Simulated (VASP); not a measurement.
Here is a VASP 6.6.1 calculation.

The input INCAR:

```
ALGO = Normal
EDIFF = 1E-8
ENCUT = 500
GGA = PE
GGA_COMPAT = F
IBRION = 6
ISIF = 3
ISMEAR = 0
LASPH = T
LCHARG = F
LREAL = F
LWAVE = F
NBANDS = 16
NELM = 120
NFREE = 2
NSW = 1
POTIM = 0.015
PREC = Accurate
SIGMA = 0.01
```

Contents of KPOINTS:

```
k-points
0
Gamma
  5 5 4
```

POSCAR

```
Se
1.0
    4.3662000000      0.0000000000      0.0000000000
   -2.1831000000      3.7812401180      0.0000000000
    0.0000000000      0.0000000000      4.9536000000
Se
3
Direct
    0.7682911491      0.7682911491      0.0000000000
    0.0000000000      0.2317088509      0.6666666667
    0.2317088509      0.0000000000      0.3333333333
```

Potentials or basis: VASP PAW PBE potentials, release 64 (Se).

Command:

```sh
$ cat potpaw_PBE.64/Se/POTCAR > POTCAR
$ mpirun -np 1 vasp_std > vasp.out
```

What does it give for the Voigt bulk modulus?

21 GPa.

Predict the highest phonon frequency at Γ.

219 cm⁻¹.

Phonon frequencies in cm⁻¹ (negative: imaginary):
```csv
q point,frequencies
"(0.000, 0.000, 0.000)",0 0 0 103 135 135 219 219 219
```

Pressure term: the pressures along x, y and z are 0.82, 0.82 and 2.3 GPa, from the first "in kB" line of OUTCAR. With IBRION = 6, VASP's tables follow a convention in which the nine constants of the upper-left block (C11, C12, …, C33) lack the cell's pressure, while stability, moduli and sound speeds follow from the slopes of stress against strain, which include it. So each of those nine had the mean of the pressures along its two axes added, and the others, such as C44, are unchanged. For a stress that isn't hydrostatic this is approximate, and the constants may still be off by about 1.5 GPa. That makes C11 17 GPa in place of 16, and the Voigt bulk modulus 21 GPa in place of 19.

Caveat: the cell is under stress, which shifts elastic constants.

Cost: the PBE elastic-constant run behind this (3 atoms in its input) needed 3.6 min (wall time) on one MPI rank of Intel Xeon 6975P-C (Granite Rapids). The host was shared with other jobs.
